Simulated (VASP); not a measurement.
## Ge: single point with PBEsol

Ge:

```
Ge
1.0
     0.00000    2.83788    2.83788
     2.83788    0.00000    2.83788
     2.83788    2.83788    0.00000
Ge
2
Direct
  0.00000 0.00000 0.00000
  0.25000 0.25000 0.25000
```

```yaml
Program: VASP 6.6.1
Task: single point
Functional: PBEsol
Potentials_or_basis: VASP PAW PBE potentials, release 64 (Ge_d)
Cutoff: 410 eV
k_mesh: 12 × 12 × 12
Occupations: gaussian, width 0.1 eV
Spin: no spin polarisation
Dipole_correction: no
k_mesh_for_the_DOS: 18 × 18 × 18
Occupations_for_the_DOS: tetrahedron
Further_INCAR_settings: ALGO = Normal; EDIFF = 1e-06; NBANDS = 21
```

```yaml
Valence_electrons_inside_the_program's_atomic_spheres: Ge 12.40
```

Levels at points of the mesh, in eV from the Fermi level:
| k point | band 10 | band 11 | band 12 | band 13 | band 14 | band 15 | band 16 | band 17 | band 18 | band 19 |
| --- | --- | --- | --- | --- | --- | --- | --- | --- | --- | --- |
| (0.00, 0.00, 0.00) | -24.49 | -12.72 | -0.09 | 0.00 | 0.00 | 0.00 | 2.54 | 2.54 | 2.54 | 6.20 |
| (0.50, 0.00, 0.00) | -24.46 | -10.65 | -7.58 | -1.39 | -1.39 | 0.10 | 3.71 | 3.71 | 6.97 | 10.37 |
| (0.50, 0.50, 0.00) | -24.45 | -8.86 | -8.86 | -3.05 | -3.05 | 0.68 | 0.68 | 9.42 | 9.42 | 11.42 |

Wall time 100 s on 1 thread of Intel(R) Xeon(R) Processor (Emerald Rapids), on a shared host, peak memory 0.22 GiB.
